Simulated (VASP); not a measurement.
# CoSi2 (Fm-3m) in VASP: single point with PBEsol

Aim: the single point of CoSi2 with PBEsol.

Everything below comes from runs of VASP 6.6.1. Logs are shortened: lines on timing, memory, paths and dates and some standing lists are left out, and cuts for length are marked.

## 1. The cell of the first run

Symmetry: Fm-3m, No. 225, cubic system. The conventional cell has a = 5.313 Å, b = 5.313 Å, c = 5.313 Å, α = 90.00°, β = 90.00°, γ = 90.00°. Co (site symmetry m-3m) has 8 Si at 2.30 Å within 3.0 Å. Si (site symmetry -43m) has 4 Co at 2.30 Å and 6 Si at 2.66 Å within 3.0 Å.

## 2. Single point, PBEsol

File INCAR:

```
SYSTEM = CoSi2
  PREC = Accurate
  ENCUT = 600
  EDIFF = 1E-6
  ISMEAR = 0
  SIGMA = 0.1
  LREAL = .False.
  LASPH = .True.
  NELM = 120
  ALGO = Normal
  ISIF = 2
  LWAVE = .False.
  LCHARG = .False.
  GGA = PS
  NBANDS = 16
  GGA_COMPAT = .False.
```

File KPOINTS:

```
regular mesh
0
Gamma
  14 14 14
  0 0 0
```

File POSCAR:

```
CoSi2
1.0
    0.0000000000      2.6564107517      2.6564107517
    2.6564107517      0.0000000000      2.6564107517
    2.6564107517      2.6564107517      0.0000000000
Co Si
1 2
Direct
    0.0000000000      0.0000000000      0.0000000000
    0.2500000000      0.2500000000      0.2500000000
    0.7500000000      0.7500000000      0.7500000000
```

Potentials or basis: VASP PAW PBE potentials, release 64 (Co, Si).

The run is started by

```sh
$ cat potpaw_PBE.64/Co/POTCAR potpaw_PBE.64/Si/POTCAR > POTCAR
$ mpirun -np 1 vasp_std > vasp.out
```

OUTCAR:

```text
SYSTEM = CoSi2
   PREC = Accurate
   ENCUT = 600
   EDIFF = 1E-6
   ISMEAR = 0
   LREAL = .False.
   LASPH = .True.
   NELM = 120
   ISIF = 2
   GGA = PS

 ion  position               nearest neighbor table
   1  0.000  0.000  0.000-   3 2.30   3 2.30   3 2.30   2 2.30   3 2.30   2 2.30   2 2.30   2 2.30

   2  0.250  0.250  0.250-   1 2.30   1 2.30   1 2.30   1 2.30   3 2.66   3 2.66   3 2.66   3 2.66
                             3 2.66   3 2.66
   3  0.750  0.750  0.750-   1 2.30   1 2.30   1 2.30   1 2.30   2 2.66   2 2.66   2 2.66   2 2.66
                             2 2.66   2 2.66

  LATTYP: Found a face centered cubic cell.
 ALAT       =     5.3128215034

  Lattice vectors:

 A1 = (   0.0000000000,   2.6564107517,   2.6564107517)
 A2 = (   2.6564107517,   0.0000000000,   2.6564107517)
 A3 = (   2.6564107517,   2.6564107517,   0.0000000000)

Analysis of symmetry for initial positions (statically):
=====================================================================
 Subroutine PRICEL returns:
 Original cell was already a primitive cell.

 Routine SETGRP: Setting up the symmetry group for a
 face centered cubic supercell.

 Subroutine GETGRP returns: Found 48 space group operations
 (whereof 48 operations were pure point group operations)
 out of a pool of 48 trial point group operations.

The static configuration has the point symmetry O_h .

Analysis of symmetry for dynamics (positions and initial velocities):
=====================================================================
 Subroutine PRICEL returns:
 Original cell was already a primitive cell.

 Routine SETGRP: Setting up the symmetry group for a
 face centered cubic supercell.

 Subroutine GETGRP returns: Found 48 space group operations
 (whereof 48 operations were pure point group operations)
 out of a pool of 48 trial point group operations.

The dynamic configuration has the point symmetry O_h .

 Subroutine INISYM returns: Found 48 space group operations
 (whereof 48 operations are pure point group operations),
 and found     1 'primitive' translations

----------------------------------------------------------------------------------------

                                     Primitive cell

  volume of cell :      37.4900

  direct lattice vectors                    reciprocal lattice vectors
     0.000000000  2.656410752  2.656410752    -0.188223903  0.188223903  0.188223903
[... 82 lines left out ...]
   ISPIN  =      1    spin polarized calculation?
   LNONCOLLINEAR =      F non collinear calculations
   LSORBIT =      F    spin-orbit coupling
   LASPH  =      T    aspherical Exc in radial PAW
   ENCUT  =  600.0 eV  44.10 Ry    6.64 a.u.   7.50  7.50  7.50*2*pi/ulx,y,z
   NELM   =    120;   NELMIN=  2; NELMDL= -5     # of ELM steps
   EDIFF  = 0.1E-05   stopping-criterion for ELM
   LREAL  =      F    real-space projection
   EDIFFG = 0.1E-04   stopping-criterion for IOM
   NSW    =      0    number of steps for IOM
   IBRION =     -1    ionic relax: 0-MD 1-quasi-New 2-CG
   NFREE  =      0    steps in history (QN), initial steepest desc. (CG)
   ISIF   =      2    stress and relaxation
   ISYM   =      2    0-nonsym 1-usesym 2-fastsym
   POTIM  = 0.5000    time-step for ionic-motion
   TEBEG  =    0.0;   TEEND  =   0.0 temperature during run
   PSTRESS=    0.0 pullay stress
   NELECT =      17.0000    total number of electrons
   NUPDOWN=      -1.0000    fix difference up-down
   EMIN   =  10.00;   EMAX   =-10.00  energy-range for DOS
   EFERMI =   0.00;   METHOD = LEGACY
   ISMEAR =     0;   SIGMA  =   0.10  broadening in eV -4-tet -1-fermi 0-gaus
   EFERMI_NEDOS =   21; number of points for ismear=-14 and -15
   IALGO  =     38    algorithm
   IMIX   =      4    mixing-type and parameters
     AMIX     =   0.40;   BMIX     =  1.00
     AMIX_MAG =   1.60;   BMIX_MAG =  1.00
  volume/ion in A,a.u.               =      12.50        84.33
  Fermi-wavevector in a.u.,A,eV,Ry     =   1.257726  2.376757 21.522699  1.581874
  Thomas-Fermi vector in A             =   2.391370
   LORBIT       =      0    0 simple, 1 ext, 2 COOP (PROOUT), +10 PAW based schemes
   GGA     = PS    functional components
   LHFCALC =     F    Hartree Fock is set to
   AEXX    =    0.0000 exact exchange contribution
   IVDW    =     0    specifies the selected vdW correction
   LEPSILON=     F    determine dielectric tensor
   LRPA    =     F    only Hartree local field effects (RPA)
 non-spin polarized calculation
 Gauss-broadening in eV      SIGMA  =   0.10
  energy-cutoff  :      600.00
  volume of cell :       37.49
 maximum number of plane-waves:      1268
   NGX = 15   NGY = 15   NGZ = 15

 number of electron      17.0000001 magnetization

 Free energy of the ion-electron system (eV)
  ---------------------------------------------------
  ext. energy  EPLUGINS =         0.00000000
  ---------------------------------------------------
  free energy    TOTEN  =       -20.98438267 eV

  energy without entropy =      -20.97925131  energy(sigma->0) =      -20.98181699

 E-fermi :  10.3435     XC(G=0): -11.9669

 val. band max:       10.2564727570   @ k =   0.4286   0.0714   0.0000
 cond. band min:      10.3449796940   @ k =   0.4286   0.2143   0.0714
 fundamental gap:      0.0885069370
 Fermi energy:        10.3434755707

 k-point     1 :       0.0000    0.0000    0.0000
  band No.  band energies     occupation
      1      -2.9815      2.00000
      2       6.1357      2.00000
      3       6.1357      2.00000
      4       6.1357      2.00000
      5       8.3409      2.00000
      6       8.3409      2.00000
[... 433 lines left out ...]
      3       6.2806      2.00000
      4       6.3516      2.00000
      5       7.4994      2.00000
      6       8.5261      2.00000
[... 8 lines left out ...]
     15      18.7503      0.00000
     16      19.0350      0.00000

 [... further k-points ...]
[... 5 lines left out ...]
  --------------------------------------------------------------------------------------
  -------------------------------------------------------------------------------------
  Total       -0.0078220     -0.0078220     -0.0078220     -0.0000000      0.0000000     -0.0000000
  in kB       -0.3342824     -0.3342824     -0.3342824     -0.0000000      0.0000000     -0.0000000
  external PRESSURE =      -0.3342824 kB  Pullay stress =       0.0000000 kB

 VOLUME and BASIS-vectors are now :
 -----------------------------------------------------------------------------
  energy-cutoff  :      600.00
  volume of cell :       37.49
      direct lattice vectors                 reciprocal lattice vectors
     0.000000000  2.656410752  2.656410752    -0.188223903  0.188223903  0.188223903
     2.656410752  0.000000000  2.656410752     0.188223903 -0.188223903  0.188223903
     2.656410752  2.656410752  0.000000000     0.188223903  0.188223903 -0.188223903

 POSITION                                       TOTAL-FORCE (eV/Angst)
 -----------------------------------------------------------------------------------
      0.00000      0.00000      0.00000        -0.000000      0.000000     -0.000000
      1.32821      1.32821      1.32821        -0.000000     -0.000000     -0.000000
      3.98462      3.98462      3.98462         0.000000      0.000000      0.000000
 -----------------------------------------------------------------------------------
    total drift:                                0.000000     -0.000000     -0.000000

  FREE ENERGIE OF THE ION-ELECTRON SYSTEM (eV)
  ---------------------------------------------------
  free  energy   TOTEN  =       -20.9843826657 eV

  energy  without entropy=      -20.9792513089  energy(sigma->0) =      -20.98181699
```

OSZICAR:

```text
N       E                     dE             d eps       ncg     rms          rms(c)
DAV:   1     0.656684072859E+02    0.65668E+02   -0.74815E+03  3336   0.115E+03
DAV:   2    -0.189832766673E+02   -0.84652E+02   -0.75683E+02  3704   0.219E+02
DAV:   3    -0.225514582057E+02   -0.35682E+01   -0.34951E+01  4440   0.489E+01
DAV:   4    -0.226139172719E+02   -0.62459E-01   -0.62428E-01  3928   0.606E+00
DAV:   5    -0.226157717664E+02   -0.18545E-02   -0.18544E-02  4400   0.108E+00    0.154E+01
DAV:   6    -0.262671053902E+02   -0.36513E+01   -0.26481E+01  3560   0.108E+02    0.178E+01
DAV:   7    -0.210334290734E+02    0.52337E+01   -0.11695E+01  4184   0.839E+01    0.341E+00
DAV:   8    -0.210218789253E+02    0.11550E-01   -0.78276E-01  3968   0.572E+00    0.193E+00
DAV:   9    -0.209848674436E+02    0.37011E-01   -0.89470E-02  3992   0.556E+00    0.493E-01
DAV:  10    -0.209845530153E+02    0.31443E-03   -0.65565E-03  4704   0.127E+00    0.130E-01
DAV:  11    -0.209843718327E+02    0.18118E-03   -0.75189E-04  4552   0.494E-01    0.380E-02
DAV:  12    -0.209843848052E+02   -0.12972E-04   -0.47246E-05  3968   0.505E-02    0.155E-02
DAV:  13    -0.209843825581E+02    0.22471E-05   -0.42753E-06  4408   0.338E-02    0.615E-03
DAV:  14    -0.209843826657E+02   -0.10765E-06   -0.55539E-07  2040   0.922E-03
   1 F= -.20984383E+02 E0= -.20981817E+02  d E =-.513136E-02
```

stdout:

```text
POSCAR found type information on POSCAR CoSi
 POSCAR found :  2 types and       3 ions
 scaLAPACK will be used
 -----------------------------------------------------------------------------
|                                                                             |
|                                                                             |
|     You enforced a specific xc type in the INCAR file but a different       |
|     I HOPE YOU KNOW WHAT YOU ARE DOING!                                     |
|                                                                             |
 -----------------------------------------------------------------------------

 LDA part: xc-table for (Slater+PW92), standard interpolation
 POSCAR, INCAR and KPOINTS ok, starting setup
 FFT: planning ... GRIDC
 FFT: planning ... GRID_SOFT
 FFT: planning ... GRID
 WAVECAR not read
 entering main loop
```

Wall time 58 s (1 thread of Intel Xeon 8481C, shared host); peak memory 0.22 GiB.

Results:

```yaml
Free_energy: -20.9844 eV
Pressure: 0.0 GPa
Band_gap_on_the_k_mesh: zero (an odd number of electrons rules out a gap without spin polarisation)
```

Caveat: the PAW data sets were made with another functional, which shifts forces and pressure a little; an odd number of electrons without spin polarisation forces a metal; a magnetic or distorted state may lie lower. Spin polarisation is off, so any magnetic state and its effect on volume and gap are missing.

The gap in the log of VASP goes by the Fermi energy; the results here count the filled bands.